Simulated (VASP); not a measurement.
# HfC (WC type) (P-6m2) in VASP: further runs

Runs on HfC (WC type). Level: PBE. Tasks: single point.

Everything below comes from runs of VASP 6.6.1. Logs are shortened: lines on timing, memory, paths and dates and some standing lists are left out, and cuts for length are marked.

## 1. The cell of the first run

It takes space group P-6m2 (No. 187, hexagonal). Conventional cell: a = 3.161 Å, b = 3.161 Å, c = 2.870 Å, α = 90.00°, β = 90.00°, γ = 120.00°. Hf (site symmetry -6m2) has 6 C at 2.32 Å and 8 Hf at 2.87 to 3.16 Å within 3.2 Å. Within 3.2 Å of C (site symmetry -6m2) lie 6 Hf at 2.32 Å and 8 C at 2.87 to 3.16 Å.

## 2. Single point, PBE (12.42 Å³/atom)

Input file INCAR:

```
SYSTEM = HfC
PREC = Accurate
ENCUT = 520
EDIFF = 1E-6
ISMEAR = -1
SIGMA = 0.08
LREAL = .False.
LASPH = .True.
NELM = 60
ALGO = Normal
ISIF = 2
LWAVE = .False.
LCHARG = .True.
GGA = PE
LELF = .True.
LVHAR = .True.
NBANDS = 14
```

Input file KPOINTS:

```
Automatic mesh
0
Gamma
  14 14 13
  0 0 0
```

Input file POSCAR:

```
HfC
1.0
    3.1609184419      0.0000000000      0.0000000000
   -1.5804592210      2.7374356699      0.0000000000
    0.0000000000      0.0000000000      2.8702875054
Hf C
1 1
Direct
    0.0000000000      0.0000000000      0.0000000000
    0.3333333333      0.6666666667      0.5000000000
```

Potentials or basis: VASP PAW PBE potentials, release 64 (Hf_pv, C).

On the command line:

```
> cat potpaw_PBE.64/Hf_pv/POTCAR potpaw_PBE.64/C/POTCAR > POTCAR
> mpirun -np 1 vasp_std > vasp.out
```

OUTCAR:

```text
SYSTEM = HfC
   PREC = Accurate
   ENCUT = 520
   EDIFF = 1E-6
   ISMEAR = -1
   LREAL = .False.
   LASPH = .True.
   NELM = 60
   ISIF = 2
   GGA = PE

 ion  position               nearest neighbor table
   1  0.000  0.000  0.000-   2 2.32   2 2.32   2 2.32   2 2.32   2 2.32   2 2.32
   2  0.333  0.667  0.500-   1 2.32   1 2.32   1 2.32   1 2.32   1 2.32   1 2.32

  LATTYP: Found a hexagonal cell.
 ALAT       =     3.1609184419
 C/A-ratio  =     0.9080549081

  Lattice vectors:

 A1 = (   3.1609184419,   0.0000000000,   0.0000000000)
 A2 = (  -1.5804592210,   2.7374356699,   0.0000000000)
 A3 = (   0.0000000000,   0.0000000000,   2.8702875054)

Analysis of symmetry for initial positions (statically):
=====================================================================
 Subroutine PRICEL returns:
 Original cell was already a primitive cell.

 Routine SETGRP: Setting up the symmetry group for a
 hexagonal supercell.

 Subroutine GETGRP returns: Found 12 space group operations
 (whereof 12 operations were pure point group operations)
 out of a pool of 24 trial point group operations.

The static configuration has the point symmetry D_3h.

Analysis of symmetry for dynamics (positions and initial velocities):
=====================================================================
 Subroutine PRICEL returns:
 Original cell was already a primitive cell.

 Routine SETGRP: Setting up the symmetry group for a
 hexagonal supercell.

 Subroutine GETGRP returns: Found 12 space group operations
 (whereof 12 operations were pure point group operations)
 out of a pool of 24 trial point group operations.

The dynamic configuration has the point symmetry D_3h.

 Subroutine INISYM returns: Found 12 space group operations
 (whereof 12 operations are pure point group operations),
 and found     1 'primitive' translations

----------------------------------------------------------------------------------------

                                     Primitive cell

  volume of cell :      24.8361

  direct lattice vectors                    reciprocal lattice vectors
     3.160918442  0.000000000  0.000000000     0.316363746  0.182652694  0.000000000
    -1.580459221  2.737435670  0.000000000     0.000000000  0.365305388  0.000000000
     0.000000000  0.000000000  2.870287505     0.000000000  0.000000000  0.348397155

  length of vectors
     3.160918442  3.160918442  2.870287505     0.365305388  0.365305388  0.348397155

  position of ions in fractional coordinates (direct lattice)
     0.000000000  0.000000000  0.000000000
     0.333333333  0.666666667  0.500000000
[... 89 lines left out ...]
   NUPDOWN=      -1.0000    fix difference up-down
   EMIN   =  10.00;   EMAX   =-10.00  energy-range for DOS
   EFERMI =   0.00;   METHOD = LEGACY
   ISMEAR =    -1;   SIGMA  =   0.08  broadening in eV -4-tet -1-fermi 0-gaus
   EFERMI_NEDOS =   21; number of points for ismear=-14 and -15
   IALGO  =     38    algorithm
   IMIX   =      4    mixing-type and parameters
     AMIX     =   0.40;   BMIX     =  1.00
     AMIX_MAG =   1.60;   BMIX_MAG =  1.00
  volume/ion in A,a.u.               =      12.42        83.80
  Fermi-wavevector in a.u.,A,eV,Ry     =   1.352353  2.555576 24.883121  1.828858
  Thomas-Fermi vector in A             =   2.479699
   LORBIT       =      0    0 simple, 1 ext, 2 COOP (PROOUT), +10 PAW based schemes
   GGA     = PE    functional components
   LHFCALC =     F    Hartree Fock is set to
   AEXX    =    0.0000 exact exchange contribution
   IVDW    =     0    specifies the selected vdW correction
   LEPSILON=     F    determine dielectric tensor
   LRPA    =     F    only Hartree local field effects (RPA)
 non-spin polarized calculation
  energy-cutoff  :      520.00
  volume of cell :       24.84
 maximum number of plane-waves:       686
 NGX is ok and might be reduce to    24

 number of electron      14.0000000 magnetization

 Free energy of the ion-electron system (eV)
  ---------------------------------------------------
  ext. energy  EPLUGINS =         0.00000000
  ---------------------------------------------------
  free energy    TOTEN  =       -19.46156457 eV

  energy without entropy =      -19.45443331  energy(sigma->0) =      -19.45799894

 E-fermi :   5.9102     XC(G=0): -12.2845

 val. band max:        5.9014039726   @ k =   0.2143   0.1429   0.0000
 cond. band min:       5.9404339501   @ k =   0.2857   0.0714   0.0000
 fundamental gap:      0.0390299775
 Fermi energy:         5.9102307778

 k-point     1 :       0.0000    0.0000    0.0000
  band No.  band energies     occupation
      1     -23.5723      2.00000
      2     -23.5723      2.00000
      3     -23.1632      2.00000
      4      -6.2349      2.00000
      5       4.3150      2.00000
      6       4.3150      2.00000
      7       4.6673      2.00000
      8       7.6560      0.00000
      9      11.3349      0.00000
     10      12.5898      0.00000
     11      12.5898      0.00000
     12      13.0815      0.00000
     13      13.0815      0.00000
     14      19.8745      0.00000
[... 377 lines left out ...]
      1     -24.1619      2.00000
      2     -24.0300      2.00000
      3     -23.0570      2.00000
      4      -3.0345      2.00000
      5       1.6387      2.00000
      6       3.2392      2.00000
      7       5.3616      1.99790
      8       8.4446      0.00000
      9       9.6288      0.00000
     10      10.2156      0.00000
     11      11.7612      0.00000
     12      16.5894      0.00000
     13      19.8030      0.00000
     14      20.2816      0.00000

 [... further k-points ...]

------------------------ aborting loop because EDIFF is reached ----------------------------------------

  FORCE on cell =-STRESS in cart. coord.  units (eV):
  Direction    XX          YY          ZZ          XY          YZ          ZX
  --------------------------------------------------------------------------------------
  -------------------------------------------------------------------------------------
  Total        2.0448326      2.0448326      1.9452023     -0.0000000      0.0000000      0.0000000
  in kB      131.9124310    131.9124310    125.4852652     -0.0000000      0.0000000      0.0000000
  external PRESSURE =     129.7700424 kB  Pullay stress =       0.0000000 kB

 VOLUME and BASIS-vectors are now :
 -----------------------------------------------------------------------------
  energy-cutoff  :      520.00
  volume of cell :       24.84
      direct lattice vectors                 reciprocal lattice vectors
     3.160918442  0.000000000  0.000000000     0.316363746  0.182652694  0.000000000
    -1.580459221  2.737435670  0.000000000     0.000000000  0.365305388  0.000000000
     0.000000000  0.000000000  2.870287505     0.000000000  0.000000000  0.348397155

 POSITION                                       TOTAL-FORCE (eV/Angst)
 -----------------------------------------------------------------------------------
      0.00000      0.00000      0.00000        -0.000000      0.000000      0.000000
     -0.00000      1.82496      1.43514         0.000000     -0.000000      0.000000
 -----------------------------------------------------------------------------------
    total drift:                                0.000000     -0.000000     -0.000000

  FREE ENERGIE OF THE ION-ELECTRON SYSTEM (eV)
  ---------------------------------------------------
  free  energy   TOTEN  =       -19.4615645657 eV

  energy  without entropy=      -19.4544333142  energy(sigma->0) =      -19.45799894
```

OSZICAR:

```text
N       E                     dE             d eps       ncg     rms          rms(c)
DAV:   1     0.283611835031E+02    0.28361E+02   -0.73472E+03  4704   0.954E+02
DAV:   2    -0.214602658235E+02   -0.49821E+02   -0.47024E+02  6040   0.207E+02
DAV:   3    -0.231065747629E+02   -0.16463E+01   -0.16404E+01  5658   0.280E+01
DAV:   4    -0.231142248836E+02   -0.76501E-02   -0.76496E-02  5598   0.237E+00
DAV:   5    -0.231142781167E+02   -0.53233E-04   -0.53232E-04  5688   0.171E-01    0.547E+01
DAV:   6    -0.195815917681E+02    0.35327E+01   -0.13035E+01  5148   0.195E+01    0.415E+01
DAV:   7    -0.194878816579E+02    0.93710E-01   -0.75056E-01  6162   0.564E+00    0.262E+01
DAV:   8    -0.194697033989E+02    0.18178E-01   -0.11487E-01  6474   0.239E+00    0.763E+00
DAV:   9    -0.194617142756E+02    0.79891E-02   -0.24855E-02  5448   0.888E-01    0.151E+00
DAV:  10    -0.194615600427E+02    0.15423E-03   -0.10321E-03  5994   0.224E-01    0.221E-01
DAV:  11    -0.194615637723E+02   -0.37296E-05   -0.44463E-05  5646   0.546E-02    0.952E-02
DAV:  12    -0.194615645657E+02   -0.79338E-06   -0.38624E-06  6078   0.144E-02
   1 F= -.19461565E+02 E0= -.19457999E+02  d E =-.713125E-02
```

It took 28 s on 1 thread of Intel Xeon Platinum 8488C (Sapphire Rapids), shared host; peak memory 0.18 GiB.

Results:

- Free energy: -19.4616 eV
- Pressure: 13.0 GPa
- Band gap on the k mesh: zero (bands 7 and 8 overlap by 0.01 eV)

Levels at points of the mesh, in eV from the Fermi level:
```
           k point  band 4  band 5  band 6  band 7  band 8  band 9  band 10  band 11
(0.00, 0.00, 0.00)  -12.15   -1.60   -1.60   -1.24    1.75    5.42     6.68     6.68
(0.50, 0.00, 0.00)   -9.43   -4.93   -0.87   -0.60    0.43    5.85     6.32     6.83
```

Caveat: the cell stands under pressure; spin-orbit coupling is left out, which moves the levels of the heavy elements.

## 3. Single point, PBE

This run uses another cell than the first one, of 13.21 Å³/atom.

Input file INCAR:

```
  ALGO = Normal
  EDIFF = 1E-6
  ENCUT = 520
  GGA = PE
  ISIF = 2
  ISMEAR = -1
  LASPH = T
  LCHARG = F
  LREAL = F
  LWAVE = F
  NBANDS = 14
  NELM = 60
  PREC = Accurate
  SIGMA = 0.08
```

Input file KPOINTS:

```
k-points
0
Gamma
  14 14 13
```

Input file POSCAR:

```
HfC
1.0
    3.2354803994      0.0000000000      0.0000000000
   -1.6177401997      2.8020082193      0.0000000000
    0.0000000000      0.0000000000      2.9143827057
Hf C
1 1
Direct
    0.0000000000      0.0000000000      0.0000000000
    0.3333333333      0.6666666667      0.5000000000
```

Potentials or basis: VASP PAW PBE potentials, release 64 (Hf_pv, C).

On the command line:

```
> cat potpaw_PBE.64/Hf_pv/POTCAR potpaw_PBE.64/C/POTCAR > POTCAR
> mpirun -np 1 vasp_std > vasp.out
```

OUTCAR:

```text
EDIFF = 1E-6
   ENCUT = 520
   GGA = PE
   ISIF = 2
   ISMEAR = -1
   LASPH = T
   LREAL = F
   NELM = 60
   PREC = Accurate

 ion  position               nearest neighbor table
   1  0.000  0.000  0.000-   2 2.37   2 2.37   2 2.37   2 2.37   2 2.37   2 2.37
   2  0.333  0.667  0.500-   1 2.37   1 2.37   1 2.37   1 2.37   1 2.37   1 2.37

  LATTYP: Found a hexagonal cell.
 ALAT       =     3.2354803994
 C/A-ratio  =     0.9007573361

[... 592 lines left out ...]
     14      19.0107      0.00000

 [... further k-points ...]

------------------------ aborting loop because EDIFF is reached ----------------------------------------

  FORCE on cell =-STRESS in cart. coord.  units (eV):
  Direction    XX          YY          ZZ          XY          YZ          ZX
  --------------------------------------------------------------------------------------
  -------------------------------------------------------------------------------------
  Total       -0.1053868     -0.1053868     -0.2008146     -0.0000000      0.0000000      0.0000000
  in kB       -6.3906067     -6.3906067    -12.1773019     -0.0000000      0.0000000      0.0000000
  external PRESSURE =      -8.3195051 kB  Pullay stress =       0.0000000 kB

 VOLUME and BASIS-vectors are now :
 -----------------------------------------------------------------------------
  energy-cutoff  :      520.00
  volume of cell :       26.42
      direct lattice vectors                 reciprocal lattice vectors
     3.235480399  0.000000000  0.000000000     0.309073113  0.178443445  0.000000000
    -1.617740200  2.802008219  0.000000000     0.000000000  0.356886890  0.000000000
     0.000000000  0.000000000  2.914382706     0.000000000  0.000000000  0.343125835

 POSITION                                       TOTAL-FORCE (eV/Angst)
 -----------------------------------------------------------------------------------
      0.00000      0.00000      0.00000         0.000000     -0.000000      0.000000
     -0.00000      1.86801      1.45719        -0.000000      0.000000      0.000000
 -----------------------------------------------------------------------------------
    total drift:                                0.000000     -0.000000     -0.000000

  FREE ENERGIE OF THE ION-ELECTRON SYSTEM (eV)
  ---------------------------------------------------
  free  energy   TOTEN  =       -19.5193001807 eV

  energy  without entropy=      -19.5119934479  energy(sigma->0) =      -19.51564681
```

OSZICAR:

```text
N       E                     dE             d eps       ncg     rms          rms(c)
DAV:   1     0.275047794733E+02    0.27505E+02   -0.73228E+03  4704   0.946E+02
DAV:   2    -0.214893008476E+02   -0.48994E+02   -0.46198E+02  6178   0.203E+02
DAV:   3    -0.231749133566E+02   -0.16856E+01   -0.16799E+01  5616   0.282E+01
DAV:   4    -0.231832528725E+02   -0.83395E-02   -0.83389E-02  5634   0.248E+00
DAV:   5    -0.231833162109E+02   -0.63338E-04   -0.63338E-04  5676   0.188E-01    0.494E+01
DAV:   6    -0.196772375745E+02    0.35061E+01   -0.13533E+01  5142   0.193E+01    0.388E+01
DAV:   7    -0.195509997052E+02    0.12624E+00   -0.81767E-01  5976   0.574E+00    0.257E+01
DAV:   8    -0.195305403552E+02    0.20459E-01   -0.15416E-01  6474   0.278E+00    0.853E+00
DAV:   9    -0.195194380914E+02    0.11102E-01   -0.32193E-02  5502   0.103E+00    0.153E+00
DAV:  10    -0.195192921255E+02    0.14597E-03   -0.11222E-03  6030   0.238E-01    0.262E-01
DAV:  11    -0.195192992442E+02   -0.71187E-05   -0.48301E-05  5520   0.577E-02    0.674E-02
DAV:  12    -0.195193004541E+02   -0.12100E-05   -0.32294E-06  6018   0.140E-02    0.291E-02
DAV:  13    -0.195193001807E+02    0.27349E-06   -0.68178E-08  3648   0.194E-03
   1 F= -.19519300E+02 E0= -.19515647E+02  d E =-.730673E-02
```

stdout:

```text
POSCAR found type information on POSCAR HfC
 POSCAR found :  2 types and       2 ions
 scaLAPACK will be used
 LDA part: xc-table for (Slater+PW92), standard interpolation
 POSCAR, INCAR and KPOINTS ok, starting setup
 FFT: planning ... GRIDC
 FFT: planning ... GRID_SOFT
 FFT: planning ... GRID
 WAVECAR not read
 entering main loop
```

It took 26 s on 1 thread of Intel Xeon Platinum 8488C (Sapphire Rapids), shared host; peak memory 0.19 GiB.

What came out:

```
Free energy            : -19.5193 eV
Pressure               : -0.8 GPa
Band gap on the k mesh : zero (bands 7 and 8 overlap by 0.13 eV)
```

Levels at points of the mesh, in eV from the Fermi level:
```
           k point  band 4  band 5  band 6  band 7  band 8  band 9  band 10  band 11
(0.00, 0.00, 0.00)  -11.86   -1.53   -1.53   -1.11    1.68    4.90     6.25     6.25
(0.50, 0.00, 0.00)   -9.36   -4.82   -0.79   -0.46    0.31    5.52     5.81     6.31
```

Caveat: spin-orbit coupling is left out, which moves the levels of the heavy elements.

## 4. Single point, PBE (13.21 Å³/atom)

This run uses another cell than the first one, of 13.21 Å³/atom.

Input file INCAR:

```
SYSTEM = HfC
  PREC = Accurate
  ENCUT = 520
  EDIFF = 1E-7
  ISMEAR = -1
  SIGMA = 0.08
  LREAL = .False.
  LASPH = .True.
  NELM = 80
  ALGO = Normal
  ISIF = 2
  LWAVE = .False.
  LCHARG = .True.
  GGA = PE
  LELF = .True.
  LVHAR = .True.
  NBANDS = 14
```

Input file KPOINTS:

```
regular mesh
0
Gamma
  14 14 13
  0 0 0
```

POSCAR is that of step 3.

On the command line:

```
> cat potpaw_PBE.64/Hf_pv/POTCAR potpaw_PBE.64/C/POTCAR > POTCAR
> mpirun -np 1 vasp_std > vasp.out
```

Wall time 24 s (1 thread of Intel Xeon Platinum 8488C (Sapphire Rapids), shared host); peak memory 0.19 GiB.

The run converged. Its results:

| Property | Result |
| --- | --- |
| Free energy | -19.5193 eV |
| Pressure | -0.8 GPa |
| Band gap on the k mesh | zero (bands 7 and 8 overlap by 0.13 eV) |

Stress tensor (GPa, compression positive):
```
-0.64  0.00  0.00
 0.00 -0.64  0.00
 0.00  0.00 -1.21
```

Levels at points of the mesh, in eV from the Fermi level:
```
           k point  band 4  band 5  band 6  band 7  band 8  band 9  band 10  band 11
(0.00, 0.00, 0.00)  -11.86   -1.53   -1.53   -1.11    1.68    4.90     6.25     6.25
(0.50, 0.00, 0.00)   -9.36   -4.82   -0.79   -0.46    0.31    5.52     5.81     6.31
```

Caveat: spin-orbit coupling is left out, which moves the levels of the heavy elements.

The gap in the log of VASP goes by the Fermi energy; the results here count the filled bands.